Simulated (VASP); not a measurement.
Write the native input for VASP 6.6.1 that does the following.

```
Task                   : single point
Functional             : PBEsol
Potentials or basis    : VASP PAW PBE potentials, release 64 (Ti_sv, Si)
Cutoff                 : 520 eV
k mesh                 : 3 × 2 × 2
Occupations            : fermi-dirac, width 0.17 eV
Spin                   : no spin polarisation
Dipole correction      : no
Further INCAR settings : LREAL = Auto; ALGO = Normal; EDIFF = 1e-07; NBANDS = 98
```

The structure of TiSi2 lies in POSCAR:

```
TiSi2
1.0
    4.8573820000      0.0000000000      0.0000000000
    0.0000000000      8.3700570000      0.0000000000
    0.0000000000      0.0000000000      8.6655880000
Ti Si
8 16
Direct
    0.5077014738      0.4816813075      0.5256423453
    0.8027987093      0.7324800775      0.7858901208
    0.0203607622     -0.0155554496      0.5046051116
    0.2799862148      0.2418740995      0.7798316744
    0.0352864980      0.4918723970      0.0510525079
    0.2831978214      0.7461597932      0.3080229524
    0.5249535655     -0.0137394524      0.0280881113
    0.7711767368      0.2423280988      0.2805579956
    0.5492258999      0.8368999160      0.5337664334
    0.4814733533      0.1718506815      0.5254115474
    0.3012528148      0.0612660105      0.2716722743
    0.2747364733      0.4242981858      0.2764382521
   -0.0007823144      0.3256847594      0.5267155558
    0.0140816596      0.6351928069      0.5303160039
    0.7274083035      0.5842732015      0.2770844864
    0.8225006804      0.8901134126      0.2424647929
    0.0419979322      0.8357410230      0.0045467197
    0.0906867115      0.1619582758      0.0203448398
    0.7640535581      0.0970841656      0.7698150431
    0.7325551089      0.3853378776      0.8009843071
    0.5033369828      0.3763295758      0.0398588070
    0.5009488650      0.6771280052      0.0598689898
    0.2520905294      0.5482041520      0.8188365290
    0.2788539176      0.9011408166      0.7548362558
```

These files were run (other wordings do the same):

INCAR

```
ALGO = Normal
EDIFF = 1E-7
ENCUT = 520
GGA = PS
ISIF = 2
ISMEAR = -1
LASPH = True
LCHARG = True
LELF = True
LREAL = Auto
LVHAR = True
LWAVE = False
NBANDS = 98
NELM = 80
PREC = Accurate
SIGMA = 0.17
```

KPOINTS

```
k-points
0
Gamma
  3 2 2
```

Potentials or basis: VASP PAW PBE potentials, release 64 (Ti_sv, Si).

Launch:

```sh
$ cat potpaw_PBE.64/Ti_sv/POTCAR potpaw_PBE.64/Si/POTCAR > POTCAR
$ mpirun -np 1 vasp_std > vasp.out
```

It gave:

```yaml
Pressure: -2.4 GPa
Largest_force: 3.234 eV/Å
Band_gap_on_the_k_mesh: zero (bands 80 and 81 overlap by 0.80 eV)
```

Caveat: the k points lie up to 0.43 Å⁻¹ apart, too coarse for converged energies and pressures of a metal; the PAW data sets were made with another functional, which shifts forces and pressure a little.

Run time: 5.1 min on 1 thread of Intel(R) Xeon(R) 6975P-C (Granite Rapids), on a shared host, peak memory 0.45 GiB.
